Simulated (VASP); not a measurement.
# Ta (Pm-3m) in VASP: single point with LDA

Aim: the single point of Ta with LDA.

All numbers are computed with VASP 6.6.1; they aren't measurements. Logs are shortened: lines on timing, memory, paths and dates and some standing lists are left out, and cuts for length are marked.

**1. The cell of the first run**

It takes space group Pm-3m (No. 221, cubic). Conventional cell: a = 4.407 Å, b = 4.407 Å, c = 4.407 Å, α = 90.00°, β = 90.00°, γ = 90.00°. Ta (site symmetry m-3m) has 6 Ta at 4.41 Å within 5.8 Å.

This isn't the form of Ta at room conditions, which is bcc.

**2. Single point, LDA**

Input file INCAR:

```
  PREC = Accurate
  ENCUT = 500
  EDIFF = 1E-6
  ISMEAR = 1
  SIGMA = 0.15
  LREAL = False
  LASPH = True
  NELM = 120
  ALGO = Normal
  ISIF = 2
  LWAVE = False
  LCHARG = False
  GGA = CA
  NBANDS = 12
  GGA_COMPAT = False
```

Input file KPOINTS:

```
Automatic mesh
0
Gamma
  5 5 5
```

Input file POSCAR:

```
Ta
1.0
    4.4068820000      0.0000000000      0.0000000000
    0.0000000000      4.4068820000      0.0000000000
    0.0000000000      0.0000000000      4.4068820000
Ta
1
Direct
    0.0000000000      0.0000000000      0.0000000000
```

Potentials or basis: VASP PAW LDA potentials, release 64 (Ta_pv).

Launch:

```
$ cat potpaw_LDA.64/Ta_pv/POTCAR > POTCAR
$ mpirun -np 1 vasp_std > vasp.out
```

OUTCAR:

```text
PREC = Accurate
   ENCUT = 500
   EDIFF = 1E-6
   ISMEAR = 1
   LREAL = False
   LASPH = True
   NELM = 120
   ISIF = 2
   GGA = CA

 ion  position               nearest neighbor table
   1  0.000  0.000  0.000-

  LATTYP: Found a simple cubic cell.
 ALAT       =     4.4068820000

  Lattice vectors:

 A1 = (   4.4068820000,   0.0000000000,   0.0000000000)
 A2 = (   0.0000000000,   4.4068820000,   0.0000000000)
 A3 = (   0.0000000000,   0.0000000000,   4.4068820000)

Analysis of symmetry for initial positions (statically):
=====================================================================
 Subroutine PRICEL returns:
 Original cell was already a primitive cell.

 Routine SETGRP: Setting up the symmetry group for a
 simple cubic supercell.

 Subroutine GETGRP returns: Found 48 space group operations
 (whereof 48 operations were pure point group operations)
 out of a pool of 48 trial point group operations.

The static configuration has the point symmetry O_h .

Analysis of symmetry for dynamics (positions and initial velocities):
=====================================================================
 Subroutine PRICEL returns:
 Original cell was already a primitive cell.

 Routine SETGRP: Setting up the symmetry group for a
 simple cubic supercell.

 Subroutine GETGRP returns: Found 48 space group operations
 (whereof 48 operations were pure point group operations)
 out of a pool of 48 trial point group operations.

The dynamic configuration has the point symmetry O_h .

 Subroutine INISYM returns: Found 48 space group operations
 (whereof 48 operations are pure point group operations),
 and found     1 'primitive' translations

----------------------------------------------------------------------------------------

                                     Primitive cell

  volume of cell :      85.5843

  direct lattice vectors                    reciprocal lattice vectors
     4.406882000  0.000000000  0.000000000     0.226917807  0.000000000  0.000000000
     0.000000000  4.406882000  0.000000000     0.000000000  0.226917807  0.000000000
     0.000000000  0.000000000  4.406882000     0.000000000  0.000000000  0.226917807

  length of vectors
     4.406882000  4.406882000  4.406882000     0.226917807  0.226917807  0.226917807

  position of ions in fractional coordinates (direct lattice)
     0.000000000  0.000000000  0.000000000

  ion indices of the primitive-cell ions
   primitive index   ion index
                 1           1

----------------------------------------------------------------------------------------

 KPOINTS: Automatic mesh

Automatic generation of k-mesh.
 Grid dimensions read from file:
 generate k-points for:    5    5    5

 Generating k-lattice:

  Cartesian coordinates                     Fractional coordinates (reciprocal lattice)
     0.045383561  0.000000000  0.000000000     0.200000000  0.000000000  0.000000000
     0.000000000  0.045383561  0.000000000     0.000000000  0.200000000  0.000000000
     0.000000000  0.000000000  0.045383561     0.000000000  0.000000000  0.200000000

  Length of vectors
     0.045383561  0.045383561  0.045383561

  Shift w.r.t. Gamma in fractional coordinates (k-lattice)
     0.000000000  0.000000000  0.000000000

 Subroutine IBZKPT returns following result:
 ===========================================

 Found     10 irreducible k-points:

 Following reciprocal coordinates:
            Coordinates               Weight
  0.000000  0.000000  0.000000      1.000000
  0.200000  0.000000  0.000000      6.000000
  0.400000  0.000000  0.000000      6.000000
  0.200000  0.200000  0.000000     12.000000
  0.400000  0.200000  0.000000     24.000000
  0.400000  0.400000  0.000000     12.000000
  0.200000  0.200000  0.200000      8.000000
  0.400000  0.200000  0.200000     24.000000
  0.400000  0.400000  0.200000     24.000000
  0.400000  0.400000  0.400000      8.000000
   k-points           NKPTS =     10   k-points in BZ     NKDIM =     10   number of bands    NBANDS=     12
   number of dos      NEDOS =    301   number of ions     NIONS =      1
   total plane-waves  NPLWV =  32768
   dimension x,y,z NGX =    32 NGY =   32 NGZ =   32
   dimension x,y,z NGXF=    64 NGYF=   64 NGZF=   64
   ions per type =               1
   NGX,Y,Z   is equivalent  to a cutoff of  12.07, 12.07, 12.07 a.u.
   NGXF,Y,Z  is equivalent  to a cutoff of  24.14, 24.14, 24.14 a.u.
 SYSTEM =  unknown system
   PREC   = accura    normal or accurate (medium, high low for compatibility)
   ISTART =      0    job   : 0-new  1-cont  2-samecut
   ICHARG =      2    charge: 1-file 2-atom 10-const
   ISPIN  =      1    spin polarized calculation?
   LNONCOLLINEAR =      F non collinear calculations
   LSORBIT =      F    spin-orbit coupling
   LASPH  =      T    aspherical Exc in radial PAW
   ENCUT  =  500.0 eV  36.75 Ry    6.06 a.u.   8.03  8.03  8.03*2*pi/ulx,y,z
   NELM   =    120;   NELMIN=  2; NELMDL= -5     # of ELM steps
   EDIFF  = 0.1E-05   stopping-criterion for ELM
   LREAL  =      F    real-space projection
   EDIFFG = 0.1E-04   stopping-criterion for IOM
   NSW    =      0    number of steps for IOM
   IBRION =     -1    ionic relax: 0-MD 1-quasi-New 2-CG
   NFREE  =      0    steps in history (QN), initial steepest desc. (CG)
   ISIF   =      2    stress and relaxation
   ISYM   =      2    0-nonsym 1-usesym 2-fastsym
   POTIM  = 0.5000    time-step for ionic-motion
   TEBEG  =    0.0;   TEEND  =   0.0 temperature during run
   PSTRESS=    0.0 pullay stress
   NELECT =      11.0000    total number of electrons
   NUPDOWN=      -1.0000    fix difference up-down
   EMIN   =  10.00;   EMAX   =-10.00  energy-range for DOS
   EFERMI =   0.00;   METHOD = LEGACY
   ISMEAR =     1;   SIGMA  =   0.15  broadening in eV -4-tet -1-fermi 0-gaus
   EFERMI_NEDOS =   21; number of points for ismear=-14 and -15
   IALGO  =     38    algorithm
   IMIX   =      4    mixing-type and parameters
     AMIX     =   0.40;   BMIX     =  1.00
     AMIX_MAG =   1.60;   BMIX_MAG =  1.00
  volume/ion in A,a.u.               =      85.58       577.55
  Fermi-wavevector in a.u.,A,eV,Ry     =   0.826179  1.561252  9.286959  0.682572
  Thomas-Fermi vector in A             =   1.938166
   LORBIT       =      0    0 simple, 1 ext, 2 COOP (PROOUT), +10 PAW based schemes
   GGA     = CA    functional components
   LHFCALC =     F    Hartree Fock is set to
   AEXX    =    0.0000 exact exchange contribution
   IVDW    =     0    specifies the selected vdW correction
   LEPSILON=     F    determine dielectric tensor
   LRPA    =     F    only Hartree local field effects (RPA)
 non-spin polarized calculation
 Methfessel and Paxton  Order N= 1 SIGMA  =   0.15
  energy-cutoff  :      500.00
  volume of cell :       85.58
 maximum number of plane-waves:      2188
   NGX = 17   NGY = 17   NGZ = 17

 number of electron      11.0000005 magnetization

 Free energy of the ion-electron system (eV)
  ---------------------------------------------------
  ext. energy  EPLUGINS =         0.00000000
  ---------------------------------------------------
  free energy    TOTEN  =        -4.08761409 eV

  energy without entropy =       -4.09021327  energy(sigma->0) =       -4.08848049

 E-fermi :  -1.8019     XC(G=0):  -6.3319

 val. band max:       -1.8178497630   @ k =   0.4000   0.2000   0.0000
 cond. band min:      -1.6803307505   @ k =   0.4000   0.4000   0.2000
 fundamental gap:      0.1375190125
 Fermi energy:        -1.8019143008

 k-point     1 :       0.0000    0.0000    0.0000
  band No.  band energies     occupation
      1     -37.5290      2.00000
      2     -37.5290      2.00000
      3     -37.5290      2.00000
      4      -4.8671      2.00000
      5      -2.2159      2.00067
      6      -2.2159      2.00067
      7      -1.1860     -0.00000
      8      -1.1860     -0.00000
      9      -1.1860     -0.00000
     10       3.7800      0.00000
     11       3.7800      0.00000
     12       3.7800      0.00000

 k-point     2 :       0.2000    0.0000    0.0000
  band No.  band energies     occupation
      1     -37.5306      2.00000
      2     -37.5289      2.00000
      3     -37.5289      2.00000
      4      -4.5775      2.00000
      5      -2.1807      2.00207
      6      -2.0587      2.03606
      7      -1.3112     -0.00004
      8      -1.3112     -0.00004
      9      -1.1757     -0.00000
     10       1.8580      0.00000
     11       4.1743      0.00000
     12       4.1743      0.00000

 k-point     3 :       0.4000    0.0000    0.0000
  band No.  band energies     occupation
      1     -37.5331      2.00000
      2     -37.5288      2.00000
      3     -37.5288      2.00000
      4      -3.9833      2.00000
      5      -2.1221      2.01011
      6      -1.5382     -0.03220
      7      -1.4929     -0.01312
      8      -1.4929     -0.01312
      9      -1.1587     -0.00000
     10      -0.2403     -0.00000
     11       4.9306      0.00000
     12       4.9306      0.00000

 k-point     4 :       0.2000    0.2000    0.0000
  band No.  band energies     occupation
      1     -37.5305      2.00000
      2     -37.5305      2.00000
      3     -37.5288      2.00000
      4      -4.2798      2.00000
      5      -2.0854      2.02246
      6      -1.9556      2.05497
      7      -1.4737     -0.00832
      8      -1.3088     -0.00003
      9      -1.2847     -0.00001
     10       2.0723      0.00000
     11       2.3857      0.00000
     12       4.5747      0.00000

 k-point     5 :       0.4000    0.2000    0.0000
  band No.  band energies     occupation
      1     -37.5330      2.00000
      2     -37.5303      2.00000
      3     -37.5287      2.00000
      4      -3.6703      2.00000
      5      -1.9879      2.07084
      6      -1.8178      1.17869
      7      -1.4742     -0.00841
      8      -1.3273     -0.00007
      9      -1.2731     -0.00001
     10       0.0645     -0.00000
     11       2.9464      0.00000
     12       5.3544      0.00000

 k-point     6 :       0.4000    0.4000    0.0000
  band No.  band energies     occupation
      1     -37.5328      2.00000
      2     -37.5328      2.00000
      3     -37.5285      2.00000
      4      -3.0841      2.00000
      5      -2.1150      2.01195
      6      -1.4468     -0.00410
      7      -1.4388     -0.00327
      8      -1.3691     -0.00035
      9      -1.1839     -0.00000
     10       0.5515     -0.00000
     11       0.6740     -0.00000
     12       4.3603      0.00000

 k-point     7 :       0.2000    0.2000    0.2000
  band No.  band energies     occupation
      1     -37.5304      2.00000
      2     -37.5304      2.00000
      3     -37.5304      2.00000
      4      -3.9697      2.00000
      5      -1.9219      1.98002
      6      -1.9219      1.98002
      7      -1.4927     -0.01305
      8      -1.4319     -0.00269
      9      -1.4319     -0.00269
     10       2.2911      0.00000
     11       2.7509      0.00000
     12       2.7509      0.00000

 k-point     8 :       0.4000    0.2000    0.2000
  band No.  band energies     occupation
      1     -37.5329      2.00000
      2     -37.5302      2.00000
      3     -37.5302      2.00000
      4      -3.3290      2.00000
      5      -1.8499      1.51193
      6      -1.8495      1.50778
      7      -1.6577     -0.04126
      8      -1.4218     -0.00199
      9      -1.2306     -0.00000
     10       0.3896     -0.00000
     11       3.1797      0.00000
     12       3.4754      0.00000

 k-point     9 :       0.4000    0.4000    0.2000
  band No.  band energies     occupation
      1     -37.5327      2.00000
      2     -37.5327      2.00000
      3     -37.5300      2.00000
      4      -2.6681      2.00000
      5      -2.0546      2.03843
      6      -1.6803      0.01460
      7      -1.6691     -0.01750
      8      -1.2773     -0.00001
      9      -1.1178     -0.00000
     10       0.9194     -0.00000
     11       1.0174     -0.00000
     12       4.0695      0.00000

 k-point    10 :       0.4000    0.4000    0.4000
  band No.  band energies     occupation
      1     -37.5326      2.00000
      2     -37.5326      2.00000
      3     -37.5326      2.00000
      4      -2.0443      2.04464
      5      -1.9416      2.03292
      6      -1.9416      2.03292
      7      -1.5494     -0.03856
      8      -1.0755     -0.00000
      9      -1.0755     -0.00000
     10       1.5391      0.00000
     11       1.5391      0.00000
     12       1.6898      0.00000

------------------------ aborting loop because EDIFF is reached ----------------------------------------

  FORCE on cell =-STRESS in cart. coord.  units (eV):
  Direction    XX          YY          ZZ          XY          YZ          ZX
  --------------------------------------------------------------------------------------
  -------------------------------------------------------------------------------------
  Total       -4.0856408     -4.0856408     -4.0856408      0.0000000      0.0000000      0.0000000
  in kB      -76.4850399    -76.4850399    -76.4850399      0.0000000      0.0000000      0.0000000
  external PRESSURE =     -76.4850399 kB  Pullay stress =       0.0000000 kB

 VOLUME and BASIS-vectors are now :
 -----------------------------------------------------------------------------
  energy-cutoff  :      500.00
  volume of cell :       85.58
      direct lattice vectors                 reciprocal lattice vectors
     4.406882000  0.000000000  0.000000000     0.226917807  0.000000000  0.000000000
     0.000000000  4.406882000  0.000000000     0.000000000  0.226917807  0.000000000
     0.000000000  0.000000000  4.406882000     0.000000000  0.000000000  0.226917807

 POSITION                                       TOTAL-FORCE (eV/Angst)
 -----------------------------------------------------------------------------------
      0.00000      0.00000      0.00000         0.000000      0.000000      0.000000
 -----------------------------------------------------------------------------------
    total drift:                                0.000000      0.000000      0.000000

  FREE ENERGIE OF THE ION-ELECTRON SYSTEM (eV)
  ---------------------------------------------------
  free  energy   TOTEN  =        -4.0876140931 eV

  energy  without entropy=       -4.0902132712  energy(sigma->0) =       -4.08848049
```

It took 3.9 s on 1 thread of AMD EPYC 7R13 (Zen 3), shared host; peak memory 0.12 GiB.

Results:

* Free energy: -4.0876 eV
* Pressure: -7.6 GPa
* Band gap on the k mesh: zero (an odd number of electrons rules out a gap without spin polarisation)

Levels at points of the mesh, in eV from the Fermi level:
```csv
k point,band 3,band 4,band 5,band 6,band 7,band 8,band 9,band 10
"(0.00, 0.00, 0.00)",-35.73,-3.07,-0.41,-0.41,0.62,0.62,0.62,5.58
```

Caveat: the cell stands under tension; spin-orbit coupling is left out, which moves the levels of the heavy elements.
